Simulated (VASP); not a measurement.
# W (Im-3m) in VASP: a series of runs

The runs below take W through single point, with r2SCAN.

Everything below comes from runs of VASP 6.6.1. Logs are shortened: lines on timing, memory, paths and dates and some standing lists are left out, and cuts for length are marked.

### Step 1. The cell of the first run

Symmetry: Im-3m, No. 229, cubic system. The conventional cell has a = 3.165 Å, b = 3.165 Å, c = 3.165 Å, α = 90.00°, β = 90.00°, γ = 90.00°. Within 3.6 Å of W (site symmetry m-3m) lie 14 W at 2.74 to 3.16 Å.

### Step 2. Single point, r2SCAN

Contents of POSCAR:

```
W
1.0
   -1.5823450000      1.5823450000      1.5823450000
    1.5823450000     -1.5823450000      1.5823450000
    1.5823450000      1.5823450000     -1.5823450000
W
1
Direct
    0.0000000000      0.0000000000      0.0000000000
```

Contents of INCAR.step1:

```
PREC = Accurate ; ENCUT = 550
ISMEAR = 1 ; SIGMA = 0.025
LREAL = F ; LASPH = T
NELM = 120 ; NBANDS = 13
GGA = PE ; ALGO = Normal
EDIFF = 1E-5 ; LWAVE = T
LCHARG = F ; GGA_COMPAT = F
```

Contents of INCAR.step2:

```
PREC = Accurate ; ENCUT = 550
EDIFF = 1E-6 ; ISMEAR = 1
SIGMA = 0.025 ; LREAL = F
LASPH = T ; NELM = 120
ALGO = Normal ; ISIF = 2
LWAVE = F ; LCHARG = T
METAGGA = R2SCAN ; LMIXTAU = T
LELF = T ; LVHAR = T
NBANDS = 13 ; ISTART = 1
GGA_COMPAT = F
```

Contents of KPOINTS:

```
regular mesh
0
Gamma
  9 9 9
```

Potentials or basis: VASP PAW PBE potentials, release 64 (W_sv).

Run with:

```console
cat potpaw_PBE.64/W_sv/POTCAR > POTCAR
cp INCAR.step1 INCAR
mpirun -np 1 vasp_std > vasp.out
cp INCAR.step2 INCAR
mpirun -np 1 vasp_std > vasp.out
```

OUTCAR:

```text
PREC = Accurate
   ENCUT = 550
   EDIFF = 1E-6
   ISMEAR = 1
   LREAL = F
   LASPH = T
   NELM = 120
   ISIF = 2
   METAGGA = R2SCAN
   ISTART = 1

 ion  position               nearest neighbor table
   1  0.000  0.000  0.000-

  LATTYP: Found a body centered cubic cell.
 ALAT       =     3.1646900000

  Lattice vectors:

 A1 = (  -1.5823450000,   1.5823450000,   1.5823450000)
 A2 = (   1.5823450000,  -1.5823450000,   1.5823450000)
 A3 = (   1.5823450000,   1.5823450000,  -1.5823450000)

Analysis of symmetry for initial positions (statically):
=====================================================================
 Subroutine PRICEL returns:
 Original cell was already a primitive cell.

 Routine SETGRP: Setting up the symmetry group for a
 body centered cubic supercell.

 Subroutine GETGRP returns: Found 48 space group operations
 (whereof 48 operations were pure point group operations)
 out of a pool of 48 trial point group operations.

The static configuration has the point symmetry O_h .

Analysis of symmetry for dynamics (positions and initial velocities):
=====================================================================
 Subroutine PRICEL returns:
 Original cell was already a primitive cell.

 Routine SETGRP: Setting up the symmetry group for a
 body centered cubic supercell.

 Subroutine GETGRP returns: Found 48 space group operations
 (whereof 48 operations were pure point group operations)
 out of a pool of 48 trial point group operations.

The dynamic configuration has the point symmetry O_h .

 Subroutine INISYM returns: Found 48 space group operations
 (whereof 48 operations are pure point group operations),
 and found     1 'primitive' translations

----------------------------------------------------------------------------------------

                                     Primitive cell

  volume of cell :      15.8476

  direct lattice vectors                    reciprocal lattice vectors
    -1.582345000  1.582345000  1.582345000     0.000000000  0.315986716  0.315986716
     1.582345000 -1.582345000  1.582345000     0.315986716  0.000000000  0.315986716
     1.582345000  1.582345000 -1.582345000     0.315986716  0.315986716  0.000000000

  length of vectors
     2.740701935  2.740701935  2.740701935     0.446872699  0.446872699  0.446872699

  position of ions in fractional coordinates (direct lattice)
     0.000000000  0.000000000  0.000000000

  ion indices of the primitive-cell ions
   primitive index   ion index
                 1           1

----------------------------------------------------------------------------------------

 KPOINTS: regular mesh

Automatic generation of k-mesh.
 Grid dimensions read from file:
 generate k-points for:    9    9    9

 Generating k-lattice:

  Cartesian coordinates                     Fractional coordinates (reciprocal lattice)
     0.000000000  0.035109635  0.035109635     0.111111111  0.000000000  0.000000000
     0.035109635  0.000000000  0.035109635     0.000000000  0.111111111  0.000000000
     0.035109635  0.035109635  0.000000000     0.000000000  0.000000000  0.111111111

  Length of vectors
     0.049652522  0.049652522  0.049652522

  Shift w.r.t. Gamma in fractional coordinates (k-lattice)
     0.000000000  0.000000000  0.000000000

 Subroutine IBZKPT returns following result:
 ===========================================

 Found     35 irreducible k-points:

 Following reciprocal coordinates:
            Coordinates               Weight
  0.000000  0.000000  0.000000      1.000000
  0.111111  0.000000  0.000000     12.000000
  0.222222  0.000000  0.000000     12.000000
  0.333333  0.000000  0.000000     12.000000
  0.444444  0.000000  0.000000     12.000000
  0.111111  0.111111  0.000000     24.000000
[... 16 lines left out ...]
 -0.333333  0.444444  0.111111     48.000000
 -0.444444 -0.444444  0.111111     24.000000
 [... further k-points ...]
   k-points           NKPTS =     35   k-points in BZ     NKDIM =     35   number of bands    NBANDS=     13
   number of dos      NEDOS =    301   number of ions     NIONS =      1
   total plane-waves  NPLWV =  13824
   dimension x,y,z NGX =    24 NGY =   24 NGZ =   24
   dimension x,y,z NGXF=    48 NGYF=   48 NGZF=   48
   ions per type =               1
   NGX,Y,Z   is equivalent  to a cutoff of  14.56, 14.56, 14.56 a.u.
   NGXF,Y,Z  is equivalent  to a cutoff of  29.12, 29.12, 29.12 a.u.
 SYSTEM =  unknown system
   PREC   = accura    normal or accurate (medium, high low for compatibility)
   ISTART =      1    job   : 0-new  1-cont  2-samecut
   ICHARG =      0    charge: 1-file 2-atom 10-const
   ISPIN  =      1    spin polarized calculation?
   LNONCOLLINEAR =      F non collinear calculations
   LSORBIT =      F    spin-orbit coupling
   LASPH  =      T    aspherical Exc in radial PAW
   ENCUT  =  550.0 eV  40.42 Ry    6.36 a.u.   5.24  5.24  5.24*2*pi/ulx,y,z
   NELM   =    120;   NELMIN=  2; NELMDL=  0     # of ELM steps
   EDIFF  = 0.1E-05   stopping-criterion for ELM
   LREAL  =      F    real-space projection
   EDIFFG = 0.1E-04   stopping-criterion for IOM
   NSW    =      0    number of steps for IOM
   IBRION =     -1    ionic relax: 0-MD 1-quasi-New 2-CG
   NFREE  =      0    steps in history (QN), initial steepest desc. (CG)
   ISIF   =      2    stress and relaxation
   ISYM   =      2    0-nonsym 1-usesym 2-fastsym
   POTIM  = 0.5000    time-step for ionic-motion
   TEBEG  =    0.0;   TEEND  =   0.0 temperature during run
   PSTRESS=    0.0 pullay stress
   NELECT =      14.0000    total number of electrons
   NUPDOWN=      -1.0000    fix difference up-down
   EMIN   =  10.00;   EMAX   =-10.00  energy-range for DOS
   EFERMI =   0.00;   METHOD = LEGACY
   ISMEAR =     1;   SIGMA  =   0.03  broadening in eV -4-tet -1-fermi 0-gaus
   EFERMI_NEDOS =   21; number of points for ismear=-14 and -15
   IALGO  =     38    algorithm
   IMIX   =      4    mixing-type and parameters
     AMIX     =   0.40;   BMIX     =  1.00
     AMIX_MAG =   1.60;   BMIX_MAG =  1.00
  volume/ion in A,a.u.               =      15.85       106.94
  Fermi-wavevector in a.u.,A,eV,Ry     =   1.570832  2.968442 33.572544  2.467512
  Thomas-Fermi vector in A             =   2.672506
   LORBIT       =      0    0 simple, 1 ext, 2 COOP (PROOUT), +10 PAW based schemes
   METAGGA = R2SCAN    functional components
   LHFCALC =     F    Hartree Fock is set to
   AEXX    =    0.0000 exact exchange contribution
   IVDW    =     0    specifies the selected vdW correction
   LEPSILON=     F    determine dielectric tensor
   LRPA    =     F    only Hartree local field effects (RPA)
 non-spin polarized calculation
 Methfessel and Paxton  Order N= 1 SIGMA  =   0.03
  energy-cutoff  :      550.00
  volume of cell :       15.85
 maximum number of plane-waves:       473
 NGX is ok and might be reduce to    24

 number of electron      14.0000002 magnetization

 Free energy of the ion-electron system (eV)
  ---------------------------------------------------
  ext. energy  EPLUGINS =         0.00000000
  ---------------------------------------------------
  free energy    TOTEN  =       -51.36197406 eV

  energy without entropy =      -51.36193853  energy(sigma->0) =      -51.36196222

 E-fermi :  11.3880     XC(G=0): -14.9626

 val. band max:       11.3856502366   @ k =   0.4444   0.0000   0.0000
 cond. band min:      11.4447713475   @ k =  -0.4444   0.4444   0.2222
 fundamental gap:      0.0591211109
 Fermi energy:        11.3880282761

 k-point     1 :       0.0000    0.0000    0.0000
  band No.  band energies     occupation
      1     -64.8310      2.00000
      2     -27.6886      2.00000
      3     -27.6886      2.00000
      4     -27.6886      2.00000
      5       1.1634      2.00000
      6      10.0060      2.00000
      7      10.0060      2.00000
      8      10.0061      2.00000
      9      13.8567      0.00000
     10      13.8568      0.00000
     11      26.5518      0.00000
     12      26.5518      0.00000
     13      26.5518      0.00000

 k-point     2 :       0.1111    0.0000    0.0000
  band No.  band energies     occupation
      1     -64.8135      2.00000
      2     -27.8615      2.00000
      3     -27.7422      2.00000
      4     -27.6895      2.00000
      5       1.7722      2.00000
      6       9.6420      2.00000
      7       9.8892      2.00000
      8      10.6021      2.00000
      9      13.3559      0.00000
     10      13.8618      0.00000
     11      27.0200      0.00000
     12      27.5940      0.00000
     13      27.8975      0.00000

 k-point     3 :       0.2222    0.0000    0.0000
  band No.  band energies     occupation
      1     -64.7688      2.00000
      2     -28.2835      2.00000
      3     -27.8759      2.00000
      4     -27.6917      2.00000
      5       3.2875      2.00000
      6       8.8323      2.00000
      7       9.4234      2.00000
      8      12.3061      0.00000
      9      13.0683      0.00000
     10      13.9742      0.00000
     11      27.1200      0.00000
     12      29.0305      0.00000
     13      30.4027      0.00000
[... 305 lines left out ...]
 k-point    23 :      -0.3333    0.4444    0.1111
  band No.  band energies     occupation
      1     -64.6683      2.00000
      2     -28.8201      2.00000
      3     -28.2729      2.00000
      4     -27.9095      2.00000
      5       6.0836      2.00000
      6       8.1152      2.00000
      7       9.2376      2.00000
      8      12.2675      0.00000
      9      14.8910      0.00000
     10      17.2314      0.00000
     11      23.9502      0.00000
     12      27.6475      0.00000
     13      29.4971      0.00000

 k-point    24 :      -0.4444   -0.4444    0.1111
  band No.  band energies     occupation
      1     -64.6525      2.00000
      2     -28.9223      2.00000
      3     -28.3435      2.00000
      4     -27.9085      2.00000
      5       6.0494      2.00000
      6       8.4988      2.00000
      7       8.9714      2.00000
      8      12.3373      0.00000
      9      15.9192      0.00000
     10      19.2620      0.00000
     11      21.9165      0.00000
     12      26.1343      0.00000
     13      28.5928      0.00000

 [... further k-points ...]

------------------------ aborting loop because EDIFF is reached ----------------------------------------

  FORCE on cell =-STRESS in cart. coord.  units (eV):
  Direction    XX          YY          ZZ          XY          YZ          ZX
  --------------------------------------------------------------------------------------
  -------------------------------------------------------------------------------------
  Total        0.2730999      0.2730999      0.2730999      0.0000000      0.0000000      0.0000000
  in kB       27.6101385     27.6101385     27.6101385      0.0000000      0.0000000      0.0000000
  external PRESSURE =      27.6101385 kB  Pullay stress =       0.0000000 kB

 VOLUME and BASIS-vectors are now :
 -----------------------------------------------------------------------------
  energy-cutoff  :      550.00
  volume of cell :       15.85
      direct lattice vectors                 reciprocal lattice vectors
    -1.582345000  1.582345000  1.582345000     0.000000000  0.315986716  0.315986716
     1.582345000 -1.582345000  1.582345000     0.315986716  0.000000000  0.315986716
     1.582345000  1.582345000 -1.582345000     0.315986716  0.315986716  0.000000000

 POSITION                                       TOTAL-FORCE (eV/Angst)
 -----------------------------------------------------------------------------------
      0.00000      0.00000      0.00000        -0.000000     -0.000000     -0.000000
 -----------------------------------------------------------------------------------
    total drift:                               -0.000000      0.000000      0.000000

  FREE ENERGIE OF THE ION-ELECTRON SYSTEM (eV)
  ---------------------------------------------------
  free  energy   TOTEN  =       -51.3619740617 eV

  energy  without entropy=      -51.3619385304  energy(sigma->0) =      -51.36196222
```

Wall time 17 s (1 thread of Intel Xeon 8481C, shared host); peak memory 0.15 GiB.

What came out:

* Free energy: -51.3620 eV
* Pressure: 2.8 GPa
* Band gap on the k mesh: zero (bands 7 and 8 overlap by 5.42 eV)

Levels at points of the mesh, in eV from the Fermi level:
| k point | band 4 | band 5 | band 6 | band 7 | band 8 | band 9 | band 10 | band 11 |
| --- | --- | --- | --- | --- | --- | --- | --- | --- |
| (0.00, 0.00, 0.00) | -39.08 | -10.22 | -1.38 | -1.38 | -1.38 | 2.47 | 2.47 | 15.16 |

Caveat: the PAW data sets were made with another functional, which shifts forces and pressure a little; spin-orbit coupling is left out, which moves the levels of the heavy elements.

### Step 3. Single point, r2SCAN

POSCAR is that of step 2.

Contents of INCAR.step1:

```
ALGO = Normal ; EDIFF = 1E-5
ENCUT = 550 ; GGA = PE
GGA_COMPAT = F ; ISMEAR = 1
LASPH = T ; LCHARG = F
LREAL = F ; LWAVE = T
NBANDS = 13 ; NELM = 120
PREC = Accurate ; SIGMA = 0.05
```

Contents of INCAR.step2:

```
ALGO = Normal ; EDIFF = 1E-6
ENCUT = 550 ; GGA_COMPAT = F
ISIF = 2 ; ISMEAR = 1
ISTART = 1 ; LASPH = T
LCHARG = T ; LELF = T
LMIXTAU = T ; LREAL = F
LVHAR = T ; LWAVE = F
METAGGA = R2SCAN ; NBANDS = 13
NELM = 120 ; PREC = Accurate
SIGMA = 0.05
```

Contents of KPOINTS:

```
k-points
0
Gamma
  9 9 9
```

Potentials or basis: VASP PAW PBE potentials, release 64 (W_sv).

Run with:

```console
cat potpaw_PBE.64/W_sv/POTCAR > POTCAR
cp INCAR.step1 INCAR
mpirun -np 1 vasp_std > vasp.out
cp INCAR.step2 INCAR
mpirun -np 1 vasp_std > vasp.out
```

OUTCAR:

```text
EDIFF = 1E-6
   ENCUT = 550
   ISIF = 2
   ISMEAR = 1
   ISTART = 1
   LASPH = T
   LREAL = F
   METAGGA = R2SCAN
   NELM = 120
   PREC = Accurate

 ion  position               nearest neighbor table
   1  0.000  0.000  0.000-

  LATTYP: Found a body centered cubic cell.
 ALAT       =     3.1646900000

  Lattice vectors:

 A1 = (  -1.5823450000,   1.5823450000,   1.5823450000)
 A2 = (   1.5823450000,  -1.5823450000,   1.5823450000)
 A3 = (   1.5823450000,   1.5823450000,  -1.5823450000)

Analysis of symmetry for initial positions (statically):
=====================================================================
 Subroutine PRICEL returns:
 Original cell was already a primitive cell.

 Routine SETGRP: Setting up the symmetry group for a
 body centered cubic supercell.

 Subroutine GETGRP returns: Found 48 space group operations
 (whereof 48 operations were pure point group operations)
 out of a pool of 48 trial point group operations.

The static configuration has the point symmetry O_h .

Analysis of symmetry for dynamics (positions and initial velocities):
=====================================================================
 Subroutine PRICEL returns:
 Original cell was already a primitive cell.

 Routine SETGRP: Setting up the symmetry group for a
 body centered cubic supercell.

 Subroutine GETGRP returns: Found 48 space group operations
 (whereof 48 operations were pure point group operations)
 out of a pool of 48 trial point group operations.

The dynamic configuration has the point symmetry O_h .

 Subroutine INISYM returns: Found 48 space group operations
 (whereof 48 operations are pure point group operations),
 and found     1 'primitive' translations

----------------------------------------------------------------------------------------

                                     Primitive cell
[... 114 lines left out ...]
   METAGGA = R2SCAN    functional components
   LHFCALC =     F    Hartree Fock is set to
   AEXX    =    0.0000 exact exchange contribution
   IVDW    =     0    specifies the selected vdW correction
   LEPSILON=     F    determine dielectric tensor
   LRPA    =     F    only Hartree local field effects (RPA)
 non-spin polarized calculation
 Methfessel and Paxton  Order N= 1 SIGMA  =   0.05
  energy-cutoff  :      550.00
  volume of cell :       15.85
 maximum number of plane-waves:       473
 NGX is ok and might be reduce to    24

 number of electron      14.0000002 magnetization

 Free energy of the ion-electron system (eV)
  ---------------------------------------------------
  ext. energy  EPLUGINS =         0.00000000
  ---------------------------------------------------
  free energy    TOTEN  =       -51.36188881 eV

  energy without entropy =      -51.36196968  energy(sigma->0) =      -51.36191576

 E-fermi :  11.3990     XC(G=0): -14.9635

 val. band max:       11.3850266840   @ k =   0.4444   0.0000   0.0000
 cond. band min:      11.4433275335   @ k =  -0.4444   0.4444   0.2222
 fundamental gap:      0.0583008496
 Fermi energy:        11.3990333815

 k-point     1 :       0.0000    0.0000    0.0000
  band No.  band energies     occupation
      1     -64.8359      2.00000
      2     -27.6929      2.00000
      3     -27.6929      2.00000
      4     -27.6929      2.00000
      5       1.1633      2.00000
      6      10.0043      2.00000
      7      10.0043      2.00000
      8      10.0043      2.00000
      9      13.8547      0.00000
     10      13.8547      0.00000
     11      26.5522      0.00000
     12      26.5522      0.00000
     13      26.5522      0.00000
[... 354 lines left out ...]
  band No.  band energies     occupation
      1     -64.6574      2.00000
      2     -28.9262      2.00000
      3     -28.3476      2.00000
      4     -27.9127      2.00000
      5       6.0487      2.00000
      6       8.4975      2.00000
      7       8.9705      2.00000
      8      12.3357     -0.00000
      9      15.9170      0.00000
     10      19.2598      0.00000
     11      21.9148      0.00000
     12      26.1328      0.00000
     13      28.5920      0.00000

 [... further k-points ...]

------------------------ aborting loop because EDIFF is reached ----------------------------------------

  FORCE on cell =-STRESS in cart. coord.  units (eV):
  Direction    XX          YY          ZZ          XY          YZ          ZX
  --------------------------------------------------------------------------------------
  -------------------------------------------------------------------------------------
  Total        0.2881869      0.2881869      0.2881869      0.0000000      0.0000000     -0.0000000
  in kB       29.1354196     29.1354196     29.1354196      0.0000000      0.0000000     -0.0000000
  external PRESSURE =      29.1354196 kB  Pullay stress =       0.0000000 kB

 VOLUME and BASIS-vectors are now :
 -----------------------------------------------------------------------------
  energy-cutoff  :      550.00
  volume of cell :       15.85
      direct lattice vectors                 reciprocal lattice vectors
    -1.582345000  1.582345000  1.582345000     0.000000000  0.315986716  0.315986716
     1.582345000 -1.582345000  1.582345000     0.315986716  0.000000000  0.315986716
     1.582345000  1.582345000 -1.582345000     0.315986716  0.315986716  0.000000000

 POSITION                                       TOTAL-FORCE (eV/Angst)
 -----------------------------------------------------------------------------------
      0.00000      0.00000      0.00000         0.000000      0.000000      0.000000
 -----------------------------------------------------------------------------------
    total drift:                                0.000000      0.000000     -0.000000

  FREE ENERGIE OF THE ION-ELECTRON SYSTEM (eV)
  ---------------------------------------------------
  free  energy   TOTEN  =       -51.3618888080 eV

  energy  without entropy=      -51.3619696785  energy(sigma->0) =      -51.36191576
```

OUTCAR.step1:

```text
EDIFF = 1E-5
   ENCUT = 550
   GGA = PE
   ISMEAR = 1
   LASPH = T
[... 600 lines left out ...]

 POSITION                                       TOTAL-FORCE (eV/Angst)
 -----------------------------------------------------------------------------------
      0.00000      0.00000      0.00000        -0.000000     -0.000000     -0.000000
 -----------------------------------------------------------------------------------
    total drift:                               -0.000000      0.000000      0.000000

  FREE ENERGIE OF THE ION-ELECTRON SYSTEM (eV)
  ---------------------------------------------------
  free  energy   TOTEN  =       -12.9574541015 eV

  energy  without entropy=      -12.9562566923  energy(sigma->0) =      -12.95705497
```

Wall time 24 s (1 thread of Intel Xeon 8481C, shared host); peak memory 0.14 GiB.

Results:

- Free energy: -51.3619 eV
- Pressure: 2.9 GPa
- Band gap on the k mesh: zero (bands 7 and 8 overlap by 5.41 eV)

Caveat: the PAW data sets were made with another functional, which shifts forces and pressure a little; spin-orbit coupling is left out, which moves the levels of the heavy elements.

The gap in the log of VASP goes by the Fermi energy; the results here count the filled bands.